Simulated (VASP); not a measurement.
The system is Ge3P5.

```
CELL_PARAMETERS angstrom
3.76000 2.17084 3.07000
-3.76000 2.17084 3.07000
0.00000 -4.34167 3.07000
ATOMIC_POSITIONS crystal
Ge 0.00000 0.50000 0.50000
Ge 0.50000 0.50000 0.00000
Ge 0.50000 0.00000 0.50000
P 0.04000 0.04000 0.04000
P 0.25000 0.75000 0.25000
P 0.75000 0.25000 0.25000
P 0.25000 0.25000 0.75000
P 0.75000 0.75000 0.75000
```

- Program: VASP 6.6.1
- Task: relaxation of cell and atoms
- Functional: PBE
- Potentials or basis: VASP PAW PBE potentials, release 64 (Ge_d, P)
- Cutoff: 600 eV
- k mesh: 3 × 3 × 3
- Occupations: gaussian, width 0.2 eV
- Spin: no spin polarisation

At the start: pressure 12.3 GPa; volume 18.79 Å³/atom.

Task: Where does the relaxation end?

Result: Over 28 steps the energy falls by 303.5 meV/atom and the volume is 22.45 Å³/atom (+19.5 %); space group R3m (No. 160, to 0.1 Å) before and after.

The path:
```csv
step,energy change (eV),largest force (eV/Å),pressure (GPa),volume (Å³)
1,0.0000,0.7906,12.30,150.35
2,-1.0317,0.4573,-1.22,184.00
3,-1.0422,0.4680,-0.27,180.12
4,-1.0957,0.3315,-0.14,179.85
5,-1.1677,0.4180,0.48,178.97
6,-1.2207,0.5226,0.24,180.37
7,-1.3860,1.0236,-0.21,184.33
8,-0.9847,2.4813,-0.85,191.07
9,-1.4025,1.1858,-0.31,185.37
10,-1.4240,1.2133,-0.41,185.77
11,-1.4769,1.2836,-0.74,186.93
12,-1.5217,1.3981,-1.58,189.05
13,-1.6248,1.2949,-1.74,188.49
14,-1.8579,1.1053,-2.07,186.62
15,-1.7041,1.5319,-1.95,182.08
16,-1.9068,1.2667,-2.15,185.30
17,-2.0974,1.0624,-1.21,181.86
18,-2.2656,0.7957,2.53,172.54
19,-2.2805,0.7162,1.48,174.76
20,-2.3432,0.4101,0.58,176.55
21,-2.3616,0.3036,-0.15,178.25
22,-2.3753,0.3001,-0.06,178.22
23,-2.4027,0.2837,0.23,178.13
24,-2.3956,0.2886,0.81,177.94
25,-2.4099,0.2678,0.47,178.06
26,-2.4224,0.1891,-0.01,179.36
27,-2.4250,0.1600,-0.39,180.40
28,-2.4282,0.0516,-0.07,179.59
```

Final structure:
```
Ge P
1.0
     3.57848    2.06604    4.04860
    -3.57848    2.06604    4.04860
     0.00000   -4.13207    4.04860
Ge P
3 5
Cartesian
  1.8066 1.0430 8.0067
  0.0000 -2.0861 8.0067
  -1.8066 1.0430 8.0067
  0.0000 0.0000 0.2547
  -1.8185 1.0499 5.2384
  1.8185 1.0499 5.2384
  0.0000 -2.0998 5.2384
  0.0000 0.0000 9.0790
```

Caveat: the k points lie up to 0.38 Å⁻¹ apart in the final cell, too coarse for converged energies and pressures of a metal; the volume moved by over 15 % at a fixed basis, so the end points are rough; an odd number of electrons without spin polarisation forces a metal; a magnetic or distorted state may lie lower; the relaxation stopped at a loose force limit of 0.08 eV/Å, so its end isn't a converged minimum.

Run time: the PBE cell relaxation behind this (8 atoms in its input) needed 11 min (wall time) on one MPI rank of Intel Xeon 6975P-C (Granite Rapids). Launch command: `mpirun -np 1 vasp_std > vasp.out`. The host was shared with other jobs, which can slow a run.
